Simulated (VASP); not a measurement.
# MnSi3 (Pm-3m) in VASP: single point with PBE

Aim: the single point of MnSi3 with PBE.

All numbers are computed with VASP 6.6.1; they aren't measurements. Logs are shortened: lines on timing, memory, paths and dates and some standing lists are left out, and cuts for length are marked.

## (1) The cell of the first run

Symmetry: Pm-3m, No. 221, cubic system. Conventional cell: a = 3.793 Å, b = 3.793 Å, c = 3.793 Å, α = 90.00°, β = 90.00°, γ = 90.00°. Within 3.5 Å of Mn (site symmetry m-3m) lie 12 Si at 2.68 Å. Within 3.5 Å of Si (site symmetry 4/mmm) lie 4 Mn at 2.68 Å and 8 Si at 2.68 Å.

The cell was generated, and may not be a known phase.

## (2) Single point, PBE, collinear spin, ferromagnetic start

INCAR

```
SYSTEM = MnSi3
  ALGO = Normal
  EDIFF = 1E-6
  ENCUT = 500
  GGA = PE
  GGA_COMPAT = .FALSE.
  ISIF = 2
  ISMEAR = 0
  ISPIN = 2
  LASPH = .TRUE.
  LCHARG = .FALSE.
  LMAXMIX = 4
  LORBIT = 11
  LREAL = .FALSE.
  LWAVE = .FALSE.
  MAGMOM = 4 0 0 0
  NBANDS = 24
  NELM = 200
  PREC = Accurate
  SIGMA = 0.2
```

KPOINTS

```
k-points
0
G
  5 5 5
  0 0 0
```

POSCAR

```
MnSi3
1.0
    3.7929510836      0.0000000000      0.0000000000
    0.0000000000      3.7929510836      0.0000000000
    0.0000000000      0.0000000000      3.7929510836
Mn Si
1 3
Direct
    0.0000000000      0.0000000000      0.0000000000
    0.5000000000      0.5000000000      0.0000000000
    0.5000000000      0.0000000000      0.5000000000
    0.0000000000      0.5000000000      0.5000000000
```

Potentials or basis: VASP PAW PBE potentials, release 64 (Mn_pv, Si).

Command:

```console
$ cat potpaw_PBE.64/Mn_pv/POTCAR potpaw_PBE.64/Si/POTCAR > POTCAR
$ mpirun -np 1 vasp_std > vasp.out
```

OUTCAR:

```text
SYSTEM = MnSi3
   EDIFF = 1E-6
   ENCUT = 500
   GGA = PE
   ISIF = 2
   ISMEAR = 0
   ISPIN = 2
   LASPH = .TRUE.
   LORBIT = 11
   LREAL = .FALSE.
   NELM = 200
   PREC = Accurate

 ion  position               nearest neighbor table
   1  0.000  0.000  0.000-   2 2.68   3 2.68   4 2.68   3 2.68   4 2.68   2 2.68   4 2.68   4 2.68
                             2 2.68   3 2.68   3 2.68   2 2.68
   2  0.500  0.500  0.000-   1 2.68   3 2.68   4 2.68   3 2.68   4 2.68   1 2.68   3 2.68   3 2.68
                             1 2.68   4 2.68   4 2.68   1 2.68
   3  0.500  0.000  0.500-   1 2.68   2 2.68   4 2.68   1 2.68   2 2.68   2 2.68   4 2.68   2 2.68
                             1 2.68   4 2.68   1 2.68   4 2.68
   4  0.000  0.500  0.500-   1 2.68   2 2.68   3 2.68   1 2.68   2 2.68   1 2.68   3 2.68   1 2.68
                             2 2.68   3 2.68   2 2.68   3 2.68

  LATTYP: Found a simple cubic cell.
 ALAT       =     3.7929510836

  Lattice vectors:

 A1 = (   3.7929510836,   0.0000000000,   0.0000000000)
 A2 = (   0.0000000000,   3.7929510836,   0.0000000000)
 A3 = (   0.0000000000,   0.0000000000,   3.7929510836)

Analysis of symmetry for initial positions (statically):
=====================================================================
 Subroutine PRICEL returns:
 Original cell was already a primitive cell.

 Routine SETGRP: Setting up the symmetry group for a
 simple cubic supercell.

 Subroutine GETGRP returns: Found 48 space group operations
 (whereof 48 operations were pure point group operations)
 out of a pool of 48 trial point group operations.

The static configuration has the point symmetry O_h .

Analysis of symmetry for dynamics (positions and initial velocities):
=====================================================================
 Subroutine PRICEL returns:
 Original cell was already a primitive cell.

 Routine SETGRP: Setting up the symmetry group for a
 simple cubic supercell.

 Subroutine GETGRP returns: Found 48 space group operations
 (whereof 48 operations were pure point group operations)
 out of a pool of 48 trial point group operations.

The dynamic configuration has the point symmetry O_h .

Analysis of structural, dynamic, and magnetic symmetry:
=====================================================================
 Subroutine PRICEL returns:
 Original cell was already a primitive cell.

 Routine SETGRP: Setting up the symmetry group for a
 simple cubic supercell.

 Subroutine GETGRP returns: Found 48 space group operations
 (whereof 48 operations were pure point group operations)
 out of a pool of 48 trial point group operations.

The overall configuration has the point symmetry O_h .

 Subroutine INISYM returns: Found 48 space group operations
 (whereof 48 operations are pure point group operations),
 and found     1 'primitive' translations

----------------------------------------------------------------------------------------

                                     Primitive cell

  volume of cell :      54.5672

  direct lattice vectors                    reciprocal lattice vectors
     3.792951084  0.000000000  0.000000000     0.263646954  0.000000000  0.000000000
     0.000000000  3.792951084  0.000000000     0.000000000  0.263646954  0.000000000
     0.000000000  0.000000000  3.792951084     0.000000000  0.000000000  0.263646954

  length of vectors
     3.792951084  3.792951084  3.792951084     0.263646954  0.263646954  0.263646954

  position of ions in fractional coordinates (direct lattice)
     0.000000000  0.000000000  0.000000000
     0.500000000  0.500000000  0.000000000
     0.500000000  0.000000000  0.500000000
     0.000000000  0.500000000  0.500000000

  ion indices of the primitive-cell ions
   primitive index   ion index
                 1           1
                 2           2
                 3           3
                 4           4

----------------------------------------------------------------------------------------

 KPOINTS: k-points

Automatic generation of k-mesh.
 Grid dimensions read from file:
 generate k-points for:    5    5    5

 Generating k-lattice:

  Cartesian coordinates                     Fractional coordinates (reciprocal lattice)
     0.052729391  0.000000000  0.000000000     0.200000000  0.000000000  0.000000000
     0.000000000  0.052729391  0.000000000     0.000000000  0.200000000  0.000000000
     0.000000000  0.000000000  0.052729391     0.000000000  0.000000000  0.200000000

  Length of vectors
     0.052729391  0.052729391  0.052729391

  Shift w.r.t. Gamma in fractional coordinates (k-lattice)
     0.000000000  0.000000000  0.000000000

 Subroutine IBZKPT returns following result:
 ===========================================

 Found     10 irreducible k-points:

 Following reciprocal coordinates:
            Coordinates               Weight
  0.000000  0.000000  0.000000      1.000000
  0.200000  0.000000  0.000000      6.000000
  0.400000  0.000000  0.000000      6.000000
  0.200000  0.200000  0.000000     12.000000
  0.400000  0.200000  0.000000     24.000000
  0.400000  0.400000  0.000000     12.000000
  0.200000  0.200000  0.200000      8.000000
  0.400000  0.200000  0.200000     24.000000
  0.400000  0.400000  0.200000     24.000000
  0.400000  0.400000  0.400000      8.000000
   k-points           NKPTS =     10   k-points in BZ     NKDIM =     10   number of bands    NBANDS=     24
   number of dos      NEDOS =    301   number of ions     NIONS =      4
   total plane-waves  NPLWV =  21952
   dimension x,y,z NGX =    28 NGY =   28 NGZ =   28
   dimension x,y,z NGXF=    56 NGYF=   56 NGZF=   56
   ions per type =               1   3
   NGX,Y,Z   is equivalent  to a cutoff of  12.27, 12.27, 12.27 a.u.
   NGXF,Y,Z  is equivalent  to a cutoff of  24.54, 24.54, 24.54 a.u.
 SYSTEM =  MnSi3
   PREC   = accura    normal or accurate (medium, high low for compatibility)
   ISTART =      0    job   : 0-new  1-cont  2-samecut
   ICHARG =      2    charge: 1-file 2-atom 10-const
   ISPIN  =      2    spin polarized calculation?
   LNONCOLLINEAR =      F non collinear calculations
   LSORBIT =      F    spin-orbit coupling
   LASPH  =      T    aspherical Exc in radial PAW
   ENCUT  =  500.0 eV  36.75 Ry    6.06 a.u.   6.92  6.92  6.92*2*pi/ulx,y,z
   NELM   =    200;   NELMIN=  2; NELMDL= -5     # of ELM steps
   EDIFF  = 0.1E-05   stopping-criterion for ELM
   LREAL  =      F    real-space projection
   EDIFFG = 0.1E-04   stopping-criterion for IOM
   NSW    =      0    number of steps for IOM
   IBRION =     -1    ionic relax: 0-MD 1-quasi-New 2-CG
   NFREE  =      0    steps in history (QN), initial steepest desc. (CG)
   ISIF   =      2    stress and relaxation
   ISYM   =      2    0-nonsym 1-usesym 2-fastsym
   POTIM  = 0.5000    time-step for ionic-motion
   TEBEG  =    0.0;   TEEND  =   0.0 temperature during run
   PSTRESS=    0.0 pullay stress
   NELECT =      25.0000    total number of electrons
   NUPDOWN=      -1.0000    fix difference up-down
   EMIN   =  10.00;   EMAX   =-10.00  energy-range for DOS
   EFERMI =   0.00;   METHOD = LEGACY
   ISMEAR =     0;   SIGMA  =   0.20  broadening in eV -4-tet -1-fermi 0-gaus
   EFERMI_NEDOS =   21; number of points for ismear=-14 and -15
   IALGO  =     38    algorithm
   IMIX   =      4    mixing-type and parameters
     AMIX     =   0.40;   BMIX     =  1.00
     AMIX_MAG =   1.60;   BMIX_MAG =  1.00
  volume/ion in A,a.u.               =      13.64        92.06
  Fermi-wavevector in a.u.,A,eV,Ry     =   1.262053  2.384934 21.671057  1.592778
  Thomas-Fermi vector in A             =   2.395481
   LORBIT       =     11    0 simple, 1 ext, 2 COOP (PROOUT), +10 PAW based schemes
   GGA     = PE    functional components
   LHFCALC =     F    Hartree Fock is set to
   AEXX    =    0.0000 exact exchange contribution
   IVDW    =     0    specifies the selected vdW correction
   LEPSILON=     F    determine dielectric tensor
   LRPA    =     F    only Hartree local field effects (RPA)
 spin polarized calculation
 Gauss-broadening in eV      SIGMA  =   0.20
  energy-cutoff  :      500.00
  volume of cell :       54.57
 maximum number of plane-waves:      1398
 NGX is ok and might be reduce to    28
   NGX = 13   NGY = 13   NGZ = 13

 number of electron      25.0000024 magnetization       3.1246077

 Free energy of the ion-electron system (eV)
  ---------------------------------------------------
  ext. energy  EPLUGINS =         0.00000000
  ---------------------------------------------------
  free energy    TOTEN  =       -24.10647901 eV

  energy without entropy =      -24.04680673  energy(sigma->0) =      -24.07664287

 E-fermi :  10.5085     XC(G=0): -11.6984

 val. band max:       10.4393702765   @ k =   0.4000   0.0000   0.0000
 cond. band min:      10.5156737310   @ k =   0.4000   0.4000   0.0000
 fundamental gap:      0.0763034545
 Fermi energy:        10.5085461518

 spin component 1

 k-point     1 :       0.0000    0.0000    0.0000
  band No.  band energies     occupation
      1     -39.1972      1.00000
      2     -39.1972      1.00000
      3     -39.1972      1.00000
      4      -3.5717      1.00000
      5       4.9112      1.00000
      6       4.9112      1.00000
[... 16 lines left out ...]
     23      17.0628      0.00000
     24      17.0628      0.00000

 k-point     2 :       0.2000    0.0000    0.0000
  band No.  band energies     occupation
      1     -39.1984      1.00000
      2     -39.1971      1.00000
      3     -39.1971      1.00000
      4      -3.1748      1.00000
      5       2.6874      1.00000
      6       5.2231      1.00000
[... 16 lines left out ...]
     23      20.2962      0.00000
     24      20.5390      0.00000
[... 187 lines left out ...]
     23      20.6748      0.00000
     24      21.5163      0.00000

 k-point    10 :       0.4000    0.4000    0.4000
  band No.  band energies     occupation
      1     -39.1998      1.00000
      2     -39.1998      1.00000
      3     -39.1998      1.00000
      4       0.7638      1.00000
      5       2.3520      1.00000
      6       2.3520      1.00000
[... 16 lines left out ...]
     23      21.1430      0.00000
     24      21.1430      0.00000
 Fermi energy:        10.5085461518

 spin component 2

 k-point     1 :       0.0000    0.0000    0.0000
  band No.  band energies     occupation
      1     -36.0086      1.00000
      2     -36.0086      1.00000
      3     -36.0086      1.00000
      4      -3.5108      1.00000
      5       5.4550      1.00000
      6       5.4550      1.00000
[... 16 lines left out ...]
     23      17.4535      0.00000
     24      17.4535      0.00000

 k-point     2 :       0.2000    0.0000    0.0000
  band No.  band energies     occupation
      1     -36.0102      1.00000
      2     -36.0085      1.00000
      3     -36.0085      1.00000
      4      -3.1163      1.00000
      5       2.8029      1.00000
      6       5.8251      1.00000
[... 16 lines left out ...]
     23      20.5124      0.00000
     24      20.7832      0.00000
[... 187 lines left out ...]
     23      21.3199      0.00000
     24      21.6404      0.00000

 k-point    10 :       0.4000    0.4000    0.4000
  band No.  band energies     occupation
      1     -36.0120      1.00000
      2     -36.0120      1.00000
      3     -36.0120      1.00000
      4       0.8365      1.00000
      5       2.4772      1.00000
      6       2.4772      1.00000
[... 16 lines left out ...]
     23      21.0720      0.00000
     24      21.0720      0.00000

------------------------ aborting loop because EDIFF is reached ----------------------------------------

  FORCE on cell =-STRESS in cart. coord.  units (eV):
  Direction    XX          YY          ZZ          XY          YZ          ZX
  --------------------------------------------------------------------------------------
  -------------------------------------------------------------------------------------
  Total       -0.2059051     -0.2059051     -0.2059051     -0.0000000     -0.0000000     -0.0000000
  in kB       -6.0456910     -6.0456910     -6.0456910     -0.0000000     -0.0000000     -0.0000000
  external PRESSURE =      -6.0456910 kB  Pullay stress =       0.0000000 kB

 VOLUME and BASIS-vectors are now :
 -----------------------------------------------------------------------------
  energy-cutoff  :      500.00
  volume of cell :       54.57
      direct lattice vectors                 reciprocal lattice vectors
     3.792951084  0.000000000  0.000000000     0.263646954  0.000000000  0.000000000
     0.000000000  3.792951084  0.000000000     0.000000000  0.263646954  0.000000000
     0.000000000  0.000000000  3.792951084     0.000000000  0.000000000  0.263646954

 POSITION                                       TOTAL-FORCE (eV/Angst)
 -----------------------------------------------------------------------------------
      0.00000      0.00000      0.00000         0.000000      0.000000      0.000000
      1.89648      1.89648      0.00000         0.000000      0.000000      0.000000
      1.89648      0.00000      1.89648         0.000000      0.000000      0.000000
      0.00000      1.89648      1.89648         0.000000      0.000000      0.000000
 -----------------------------------------------------------------------------------
    total drift:                               -0.000000     -0.000000     -0.000000

  FREE ENERGIE OF THE ION-ELECTRON SYSTEM (eV)
  ---------------------------------------------------
  free  energy   TOTEN  =       -24.1064790080 eV

  energy  without entropy=      -24.0468067280  energy(sigma->0) =      -24.07664287

 total charge

# of ion       s       p       d       tot
------------------------------------------
    1        0.305   6.234   5.139  11.678
    2        0.800   0.761   0.000   1.561
    3        0.800   0.761   0.000   1.561
    4        0.800   0.761   0.000   1.561
--------------------------------------------------
tot          2.706   8.517   5.139  16.362

 magnetization (x)

# of ion       s       p       d       tot
------------------------------------------
    1        0.044   0.037   2.968   3.050
    2        0.029  -0.033   0.000  -0.004
    3        0.029  -0.033   0.000  -0.004
    4        0.029  -0.033   0.000  -0.004
--------------------------------------------------
tot          0.132  -0.061   2.968   3.039
```

Run time: 45 s. Hardware: 1 thread of Intel Xeon 8481C, shared host; peak memory 0.17 GiB.

Results:

- Free energy: -24.1065 eV
- Pressure: -0.6 GPa
- Net moment: 3.12 μB per cell
- Site moments: Mn +3.05; Si -0.00 μB
- Valence electrons inside the program's atomic spheres: Mn 11.68; Si 1.56

Levels at points of the mesh, in eV from the Fermi level:
Spin up:
```csv
k point,band 12,band 13,band 14,band 15,band 16,band 17
"(0.00, 0.00, 0.00)",-2.65,-0.80,-0.34,-0.34,3.43,3.43
```
Spin down:
```tsv
k point	band 7	band 8	band 9	band 10	band 11	band 12	band 13	band 14	band 15	band 16
(0.00, 0.00, 0.00)	-4.60	-4.60	-4.60	-0.34	-0.29	-0.29	-0.29	1.89	1.89	3.34
```
